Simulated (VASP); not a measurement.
Here is a VASP 6.6.1 calculation.

POSCAR

```
SnSe2
1.0
    3.8351924853      0.0000000000      0.0000000000
   -1.9175962427      3.2383397676      0.0000000000
    0.0000000000      0.0000000000     30.0650267632
Sn Se
1 2
Direct
    0.0000000000      0.0000000000      0.2993511388
    0.3340841082      0.6681682165      0.3522035442
    0.6659158918      0.3318317835      0.2464987334
```

File INCAR.step1:

```
SYSTEM = SnSe2
PREC = Accurate
ENCUT = 520
ISMEAR = 0
SIGMA = 0.01
LREAL = .FALSE.
LASPH = .TRUE.
NELM = 60
LDIPOL = .TRUE.
IDIPOL = 3
DIPOL = 0.5 0.5 0.299
NBANDS = 20
GGA = PE
ALGO = Normal
EDIFF = 1E-4
LWAVE = .TRUE.
LCHARG = .FALSE.
```

Contents of INCAR.step2:

```
SYSTEM = SnSe2
PREC = Accurate
ENCUT = 520
EDIFF = 1E-6
ISMEAR = 0
SIGMA = 0.01
LREAL = .FALSE.
LASPH = .TRUE.
NELM = 60
ALGO = Normal
ISIF = 2
LWAVE = .FALSE.
LCHARG = .TRUE.
LDIPOL = .TRUE.
IDIPOL = 3
DIPOL = 0.5 0.5 0.299
METAGGA = R2SCAN
LMIXTAU = .TRUE.
LELF = .TRUE.
LVHAR = .TRUE.
LVACPOTAV = .TRUE.
NBANDS = 20
ISTART = 1
```

Contents of KPOINTS:

```
Automatic mesh
0
G
  12 12 1
  0 0 0
```

Potentials or basis: VASP PAW PBE potentials, release 64 (Sn_d, Se).

Launch:

```sh
$ cat potpaw_PBE.64/Sn_d/POTCAR potpaw_PBE.64/Se/POTCAR > POTCAR
$ cp INCAR.step1 INCAR
$ mpirun -np 1 vasp_std > vasp.out
$ cp INCAR.step2 INCAR
$ mpirun -np 1 vasp_std > vasp.out
```

(1) Predict the ionisation potential of the upper face.

(2) What does it give for the band gap on the k mesh?

Results:

(1) 6.22 eV.

(2) 0.93 eV, indirect (least direct gap 1.45 eV).

Caveat: the cell differs from its parent crystal (uniaxial y strain -2.5%); spin-orbit coupling is left out, which moves the levels of the heavy elements.

The r2SCAN single point behind this (3 atoms in its input) took 23 min of wall time on one MPI rank of AMD EPYC 7R43 (Zen 3). The host was shared with other jobs.
